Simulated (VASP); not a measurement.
A run of VASP 6.6.1:

File INCAR:

```
SYSTEM = ScAlN2
PREC     = Accurate       ! precision mode
ENCUT    = 600            ! plane-wave cutoff, eV
EDIFF    = 1E-6           ! SCF threshold, eV
ISMEAR   = 0              ! smearing method
SIGMA    = 0.15           ! smearing width, eV
LREAL    = .FALSE.        ! projectors in reciprocal space
LASPH    = .TRUE.         ! aspherical terms in the spheres
NELM     = 120            ! most SCF steps
ALGO     = Normal         ! electronic algorithm
ISIF     = 2              ! what is computed and relaxed
LWAVE    = .FALSE.        ! write WAVECAR
LCHARG   = .FALSE.        ! write CHGCAR
GGA      = PE             ! functional
NBANDS   = 34             ! bands
GGA_COMPAT= .FALSE.
```

KPOINTS

```
regular mesh
0
G
  4 4 4
  0 0 0
```

Contents of POSCAR:

```
ScAlN2
1.0
   -2.3390900234      2.3390900234      4.5877075894
    2.3390900234     -2.3390900234      4.5877075894
    2.3390900234      2.3390900234     -4.5877075894
Sc Al N
2 2 4
Direct
    0.5000000000      0.5000000000      0.0000000000
    0.2500000000      0.7500000000      0.5000000000
    0.0000000000      0.0000000000      0.0000000000
    0.7500000000      0.2500000000      0.5000000000
    0.3750000000      0.3438527784      0.4688527784
    0.6561472216      0.1250000000      0.0311472216
    0.8750000000      0.9061472216      0.5311472216
    0.0938527784      0.6250000000      0.9688527784
```

Potentials or basis: VASP PAW PBE potentials, release 64 (Sc_sv, Al, N).

Run with:

```sh
$ cat potpaw_PBE.64/Sc_sv/POTCAR potpaw_PBE.64/Al/POTCAR potpaw_PBE.64/N/POTCAR > POTCAR
$ mpirun -np 1 vasp_std > vasp.out
```

Hardware: 1 thread of Intel(R) Xeon(R) Processor (Emerald Rapids) (shared host).

Q: How long does it take, and how much memory?

A: It took 98 s on 1 thread of Intel(R) Xeon(R) Processor (Emerald Rapids), with other jobs on the host, peak memory 0.34 GiB. Counts: scf iterations 15, k points 13.
